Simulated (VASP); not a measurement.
Here is a VASP 6.6.1 calculation.

The input INCAR:

```
SYSTEM = AlPt
PREC = Accurate
ENCUT = 600
EDIFF = 1E-6
ISMEAR = 0
SIGMA = 0.1
LREAL = .FALSE.
LASPH = .TRUE.
NELM = 60
ALGO = Fast
ISIF = 3
LWAVE = .FALSE.
LCHARG = .FALSE.
GGA = PS
IBRION = 2
NSW = 100
EDIFFG = -0.005
```

File KPOINTS:

```
regular mesh
0
G
  8 8 8
  0 0 0
```

POSCAR

```
AlPt
1.0
    4.8789320700      0.0000000000      0.0000000000
    0.0000000000      4.8789320700      0.0000000000
    0.0000000000      0.0000000000      4.8789320700
Al Pt
4 4
Direct
    0.8440321000      0.8440321000      0.8440321000
    0.6559679000      0.1559679000      0.3440321000
    0.3440321000      0.6559679000      0.1559679000
    0.1559679000      0.3440321000      0.6559679000
    0.1550630600      0.1550630600      0.1550630600
    0.3449369400      0.8449369400      0.6550630600
    0.6550630600      0.3449369400      0.8449369400
    0.8449369400      0.6550630600      0.3449369400
```

Potentials or basis: VASP PAW PBE potentials, release 64 (Al, Pt).

The run is started by

```console
$ cat potpaw_PBE.64/Al/POTCAR potpaw_PBE.64/Pt/POTCAR > POTCAR
$ mpirun -np 1 vasp_std > vasp.out
```

Estimate the relaxed cell.

a = 4.868 Å, b = 4.868 Å, c = 4.868 Å, α = 90.00°, β = 90.00°, γ = 90.00°.

Predict the space group after relaxing (to 0.1 Å).

P2_13 (No. 198).

Final structure:
```xyz
8
Lattice="4.8681 0.0000 0.0000 0.0000 4.8681 0.0000 0.0000 0.0000 4.8681" Properties=species:S:1:pos:R:3 pbc="T T T"
Al    4.1094    4.1094    4.1094
Al    3.1927    0.7586    1.6754
Al    1.6754    3.1927    0.7586
Al    0.7586    1.6754    3.1927
Pt    0.7502    0.7502    0.7502
Pt    1.6839    4.1179    3.1842
Pt    3.1842    1.6839    4.1179
Pt    4.1179    3.1842    1.6839
```

Time and hardware: the PBEsol cell relaxation behind this (8 atoms in its input) took 8.8 min of wall time on one MPI rank of AMD EPYC 7R13 (Zen 3). The host was shared with other jobs, which can slow a run.
